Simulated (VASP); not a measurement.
A run of VASP 6.6.1:

The input INCAR:

```
SYSTEM = C
ALGO = Normal
EDIFF = 1E-7
EDIFFG = -0.002
ENCUT = 600
GGA = CA
GGA_COMPAT = .FALSE.
IBRION = 2
ISIF = 3
ISMEAR = 0
LASPH = .TRUE.
LCHARG = .FALSE.
LREAL = .FALSE.
LWAVE = .FALSE.
NELM = 120
NELMIN = 4
NSW = 100
PREC = Accurate
SIGMA = 0.02
```

The input KPOINTS:

```
k-points
0
G
  12 12 12
  0 0 0
```

The input POSCAR:

```
C
1.0
    0.0000000000      1.7657957120      1.7657957120
    1.7657957120      0.0000000000      1.7657957120
    1.7657957120      1.7657957120      0.0000000000
C
2
Direct
    0.0000000000      0.0000000000      0.0000000000
    0.2500000000      0.2500000000      0.2500000000
```

Potentials or basis: VASP PAW LDA potentials, release 64 (C).

The run is started by

```sh
$ cat potpaw_LDA.64/C/POTCAR > POTCAR
$ mpirun -np 1 vasp_std > vasp.out
```

Hardware: 1 thread of Intel Xeon 8481C, on a shared host.

**Question.** Estimate the wall time of this run.

**Answer.** It took 7.8 s on 1 thread of Intel Xeon 8481C, on a shared host, peak memory 0.11 GiB. Counts: scf iterations 21, k points 72, ion steps 3.
